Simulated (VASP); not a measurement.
# As in VASP: single point with PBE+D3(BJ)

Aim: the single point of As with PBE+D3(BJ).

Everything below comes from runs of VASP 6.6.1. Logs are shortened: lines on timing, memory, paths and dates and some standing lists are left out, and cuts for length are marked.

## 1. The cell of the first run

The cell holds a slab with vacuum, 4 atoms: a = 3.572 Å, b = 3.572 Å, c = 20.295 Å, α = 90.00°, β = 90.00°, γ = 120.00°.

## 2. Single point, PBE+D3(BJ)

Contents of INCAR:

```
SYSTEM = As
PREC     = Accurate       ! precision mode
ENCUT    = 520            ! plane-wave cutoff, eV
EDIFF    = 1E-6           ! SCF threshold, eV
ISMEAR   = 0              ! smearing method
SIGMA    = 0.05           ! smearing width, eV
LREAL    = .False.        ! projectors in reciprocal space
LASPH    = .True.         ! aspherical terms in the spheres
NELM     = 100            ! most SCF steps
ALGO     = Normal         ! electronic algorithm
ISIF     = 2              ! what is computed and relaxed
LWAVE    = .False.        ! write WAVECAR
LCHARG   = .False.        ! write CHGCAR
LDIPOL   = .True.       
IDIPOL   = 3            
DIPOL    = 0.5 0.5 0.385
GGA      = PE             ! functional
IVDW     = 12             ! dispersion correction
NBANDS   = 18             ! bands
```

Contents of KPOINTS:

```
regular mesh
0
Gamma
  9 9 1
  0 0 0
```

Contents of POSCAR:

```
As
1.0
    3.5716242768      0.0000000000      0.0000000000
   -1.7858121384      3.0931173565      0.0000000000
    0.0000000000      0.0000000000     20.2951239260
As
4
Direct
    0.3333333333      0.6666666667      0.2217281361
    0.6666666667      0.3333333333      0.2905954755
    0.6666666667      0.3333333333      0.4800229429
    0.3333333333      0.6666666667      0.5488911485
```

Potentials or basis: VASP PAW PBE potentials, release 64 (As).

Started as:

```bash
cat potpaw_PBE.64/As/POTCAR > POTCAR
mpirun -np 1 vasp_std > vasp.out
```

OUTCAR:

```text
SYSTEM = As
   PREC = Accurate
   ENCUT = 520
   EDIFF = 1E-6
   ISMEAR = 0
   LREAL = .False.
   LASPH = .True.
   NELM = 100
   ISIF = 2
   GGA = PE
   IVDW = 12
 IVDW          = 12

 ion  position               nearest neighbor table
   1  0.333  0.667  0.222-   2 2.49   2 2.49   2 2.49
   2  0.667  0.333  0.291-   1 2.49   1 2.49   1 2.49
   3  0.667  0.333  0.480-   4 2.49   4 2.49   4 2.49
   4  0.333  0.667  0.549-   3 2.49   3 2.49   3 2.49

  LATTYP: Found a hexagonal cell.
 ALAT       =     3.5716242768
 C/A-ratio  =     5.6823233221

  Lattice vectors:

 A1 = (   3.5716242768,   0.0000000000,   0.0000000000)
 A2 = (  -1.7858121384,   3.0931173565,   0.0000000000)
 A3 = (   0.0000000000,   0.0000000000,  20.2951239260)

Analysis of symmetry for initial positions (statically):
=====================================================================
 Subroutine PRICEL returns:
 Original cell was already a primitive cell.

 Routine SETGRP: Setting up the symmetry group for a
 hexagonal supercell.

 Subroutine GETGRP returns: Found 12 space group operations
 (whereof  6 operations were pure point group operations)
 out of a pool of 24 trial point group operations.

The static configuration has the point symmetry C_3v.
 The point group associated with its full space group is D_3h.

Analysis of symmetry for dynamics (positions and initial velocities):
=====================================================================
 Subroutine PRICEL returns:
 Original cell was already a primitive cell.

 Routine SETGRP: Setting up the symmetry group for a
 hexagonal supercell.

 Subroutine GETGRP returns: Found 12 space group operations
 (whereof  6 operations were pure point group operations)
 out of a pool of 24 trial point group operations.

The dynamic configuration has the point symmetry C_3v.
 The point group associated with its full space group is D_3h.

 Subroutine INISYM returns: Found 12 space group operations
 (whereof  6 operations are pure point group operations),
 and found     1 'primitive' translations

----------------------------------------------------------------------------------------

                                     Primitive cell

  volume of cell :     224.2094

  direct lattice vectors                    reciprocal lattice vectors
     3.571624277  0.000000000  0.000000000     0.279984658  0.161649217  0.000000000
    -1.785812138  3.093117357  0.000000000     0.000000000  0.323298435  0.000000000
     0.000000000  0.000000000 20.295123926     0.000000000  0.000000000  0.049272919

  length of vectors
     3.571624277  3.571624277 20.295123926     0.323298435  0.323298435  0.049272919

  position of ions in fractional coordinates (direct lattice)
     0.333333333  0.666666667  0.221728136
     0.666666667  0.333333333  0.290595475
     0.666666667  0.333333333  0.480022943
     0.333333333  0.666666667  0.548891148

  ion indices of the primitive-cell ions
   primitive index   ion index
                 1           1
                 2           2
                 3           3
                 4           4

----------------------------------------------------------------------------------------

 KPOINTS: regular mesh

Automatic generation of k-mesh.
 Grid dimensions read from file:
 generate k-points for:    9    9    1

 Generating k-lattice:

  Cartesian coordinates                     Fractional coordinates (reciprocal lattice)
     0.031109406  0.017961024  0.000000000     0.111111111  0.000000000  0.000000000
     0.000000000  0.035922048  0.000000000     0.000000000  0.111111111  0.000000000
     0.000000000  0.000000000  0.049272919     0.000000000  0.000000000  1.000000000

  Length of vectors
     0.035922048  0.035922048  0.049272919

  Shift w.r.t. Gamma in fractional coordinates (k-lattice)
     0.000000000  0.000000000  0.000000000

 Subroutine IBZKPT returns following result:
 ===========================================

 Found     12 irreducible k-points:

 Following reciprocal coordinates:
            Coordinates               Weight
  0.000000  0.000000  0.000000      1.000000
  0.111111  0.000000  0.000000      6.000000
  0.222222 -0.000000  0.000000      6.000000
  0.333333  0.000000  0.000000      6.000000
  0.444444 -0.000000  0.000000      6.000000
  0.111111  0.111111  0.000000      6.000000
  0.222222  0.111111  0.000000     12.000000
  0.333333  0.111111  0.000000     12.000000
  0.444444  0.111111  0.000000      6.000000
  0.222222  0.222222  0.000000      6.000000
  0.333333  0.222222  0.000000     12.000000
  0.333333  0.333333  0.000000      2.000000
   k-points           NKPTS =     12   k-points in BZ     NKDIM =     12   number of bands    NBANDS=     18
   number of dos      NEDOS =    301   number of ions     NIONS =      4
   total plane-waves  NPLWV = 125440
   dimension x,y,z NGX =    28 NGY =   28 NGZ =  160
   dimension x,y,z NGXF=    56 NGYF=   56 NGZF=  320
   ions per type =               4
   NGX,Y,Z   is equivalent  to a cutoff of  13.03, 13.03, 13.11 a.u.
   NGXF,Y,Z  is equivalent  to a cutoff of  26.07, 26.07, 26.21 a.u.
 SYSTEM =  As
   PREC   = accura    normal or accurate (medium, high low for compatibility)
   ISTART =      0    job   : 0-new  1-cont  2-samecut
   ICHARG =      2    charge: 1-file 2-atom 10-const
   ISPIN  =      1    spin polarized calculation?
   LNONCOLLINEAR =      F non collinear calculations
   LSORBIT =      F    spin-orbit coupling
   LASPH  =      T    aspherical Exc in radial PAW
   ENCUT  =  520.0 eV  38.22 Ry    6.18 a.u.   6.64  6.64 37.74*2*pi/ulx,y,z
   NELM   =    100;   NELMIN=  2; NELMDL= -5     # of ELM steps
   EDIFF  = 0.1E-05   stopping-criterion for ELM
   LREAL  =      F    real-space projection
   EDIFFG = 0.1E-04   stopping-criterion for IOM
   NSW    =      0    number of steps for IOM
   IBRION =     -1    ionic relax: 0-MD 1-quasi-New 2-CG
   NFREE  =      0    steps in history (QN), initial steepest desc. (CG)
   ISIF   =      2    stress and relaxation
   ISYM   =      2    0-nonsym 1-usesym 2-fastsym
   POTIM  = 0.5000    time-step for ionic-motion
   TEBEG  =    0.0;   TEEND  =   0.0 temperature during run
   PSTRESS=    0.0 pullay stress
   NELECT =      20.0000    total number of electrons
   NUPDOWN=      -1.0000    fix difference up-down
   EMIN   =  10.00;   EMAX   =-10.00  energy-range for DOS
   EFERMI =   0.00;   METHOD = LEGACY
   ISMEAR =     0;   SIGMA  =   0.05  broadening in eV -4-tet -1-fermi 0-gaus
   EFERMI_NEDOS =   21; number of points for ismear=-14 and -15
   IALGO  =     38    algorithm
   IMIX   =      4    mixing-type and parameters
     AMIX     =   0.40;   BMIX     =  1.00
     AMIX_MAG =   1.60;   BMIX_MAG =  1.00
  volume/ion in A,a.u.               =      56.05       378.26
  Fermi-wavevector in a.u.,A,eV,Ry     =   0.731476  1.382290  7.279898  0.535057
  Thomas-Fermi vector in A             =   1.823703
   LORBIT       =      0    0 simple, 1 ext, 2 COOP (PROOUT), +10 PAW based schemes
   GGA     = PE    functional components
   LHFCALC =     F    Hartree Fock is set to
   AEXX    =    0.0000 exact exchange contribution
   IVDW    =    12    specifies the selected vdW correction
   LEPSILON=     F    determine dielectric tensor
   LRPA    =     F    only Hartree local field effects (RPA)
 non-spin polarized calculation
 Gauss-broadening in eV      SIGMA  =   0.05
  energy-cutoff  :      520.00
  volume of cell :      224.21
 maximum number of plane-waves:      6099
 NGX is ok and might be reduce to    28

 dipolmoment           0.000000      0.000000     -0.000006 electrons x Angstroem

 number of electron      20.0000001 magnetization

 dipolmoment           0.000000      0.000000      0.000100 electrons x Angstroem

 Free energy of the ion-electron system (eV)
  ---------------------------------------------------
  ext. energy  EPLUGINS =         0.00000000
  ---------------------------------------------------
  free energy    TOTEN  =       -18.62179177 eV

  energy without entropy =      -18.62179177  energy(sigma->0) =      -18.62179177

 E-fermi :  -1.2765     XC(G=0):  -4.7322

 val. band max:       -1.5074725280   @ k =   0.0000   0.0000   0.0000
 cond. band min:      -0.2231857575   @ k =   0.3333   0.0000   0.0000
 fundamental gap:      1.2842867706
 Fermi energy:        -1.2765470081

 k-point     1 :       0.0000    0.0000    0.0000
  band No.  band energies     occupation
      1     -15.2193      2.00000
      2     -15.1836      2.00000
      3      -8.9715      2.00000
      4      -8.6621      2.00000
      5      -2.7254      2.00000
      6      -1.6636      2.00000
[... 10 lines left out ...]
     17       3.2575      0.00000
     18       3.5747      0.00000

 k-point     2 :       0.1111    0.0000    0.0000
  band No.  band energies     occupation
      1     -15.0515      2.00000
      2     -15.0156      2.00000
      3      -8.9335      2.00000
      4      -8.6418      2.00000
      5      -3.0011      2.00000
      6      -2.8629      2.00000
[... 10 lines left out ...]
     17       3.4866      0.00000
     18       3.7876      0.00000

 k-point     3 :       0.2222   -0.0000    0.0000
  band No.  band energies     occupation
      1     -14.5573      2.00000
      2     -14.5209      2.00000
      3      -8.9734      2.00000
      4      -8.7502      2.00000
      5      -4.6708      2.00000
      6      -4.4892      2.00000
[... 160 lines left out ...]
 k-point    11 :       0.3333    0.2222    0.0000
  band No.  band energies     occupation
      1     -12.4331      2.00000
      2     -12.3913      2.00000
      3     -10.7889      2.00000
      4     -10.7293      2.00000
      5      -5.6653      2.00000
      6      -5.6022      2.00000
[... 10 lines left out ...]
     17       5.6189      0.00000
     18       6.1944      0.00000

 k-point    12 :       0.3333    0.3333    0.0000
  band No.  band energies     occupation
      1     -11.6071      2.00000
      2     -11.5536      2.00000
      3     -11.5487      2.00000
      4     -11.5162      2.00000
      5      -6.0645      2.00000
      6      -6.0157      2.00000
[... 10 lines left out ...]
     17       6.0599      0.00000
     18       7.2245      0.00000

------------------------ aborting loop because EDIFF is reached ----------------------------------------

 vacuum level on the upper side and lower side of the slab       (xc-potential included)        -0.133        -0.133

 Edisp (eV)   -1.01423

 E8    (eV) :    -0.4414

  FORCE on cell =-STRESS in cart. coord.  units (eV):
  Direction    XX          YY          ZZ          XY          YZ          ZX
  --------------------------------------------------------------------------------------
  -------------------------------------------------------------------------------------
  Total       0.13153     0.13153     0.24195     0.00000     0.00000     0.00000
  in kB       0.93990     0.93990     1.72894     0.00000     0.00000     0.00000
  external pressure =        1.20 kB  Pullay stress =        0.00 kB

 VOLUME and BASIS-vectors are now :
 -----------------------------------------------------------------------------
  energy-cutoff  :      520.00
  volume of cell :      224.21
      direct lattice vectors                 reciprocal lattice vectors
     3.571624277  0.000000000  0.000000000     0.279984658  0.161649217  0.000000000
    -1.785812138  3.093117357  0.000000000     0.000000000  0.323298435  0.000000000
     0.000000000  0.000000000 20.295123926     0.000000000  0.000000000  0.049272919

 POSITION                                       TOTAL-FORCE (eV/Angst)
 -----------------------------------------------------------------------------------
     -0.00000      2.06208      4.50000        -0.000000      0.000000     -0.091985
      1.78581      1.03104      5.89767         0.000000     -0.000000      0.091609
      1.78581      1.03104      9.74213         0.000000     -0.000000     -0.091609
     -0.00000      2.06208     11.13981        -0.000000      0.000000      0.091985
 -----------------------------------------------------------------------------------
    total drift:                               -0.000000      0.000000      0.007591

  FREE ENERGIE OF THE ION-ELECTRON SYSTEM (eV)
  ---------------------------------------------------
  free  energy   TOTEN  =       -19.6360175648 eV

  energy  without entropy=      -19.6360175648  energy(sigma->0) =      -19.63601756

 vacuum level on the upper side and lower side of the slab         3.698         3.697
```

It took 2.6 min on 1 thread of Intel Xeon 8259CL, shared host; peak memory 0.35 GiB.

What came out:

```yaml
Free_energy: -19.6360 eV
Largest_force: 0.092 eV/Å
Band_gap_on_the_k_mesh: 1.28 eV (least direct gap 1.76 eV)
Dispersion_energy_per_atom: -0.254 eV
```

Forces in eV/Å, atoms in the order of the input:
```
As   0.000  0.000 -0.092
As   0.000  0.000  0.092
As   0.000  0.000 -0.092
As   0.000  0.000  0.092
```

Levels at points of the mesh, in eV from the valence-band top:
```
           k point  band 8  band 9  band 10  band 11  band 12  band 13
(0.00, 0.00, 0.00)   -0.03    0.00     0.00     1.90     2.30     3.46
```
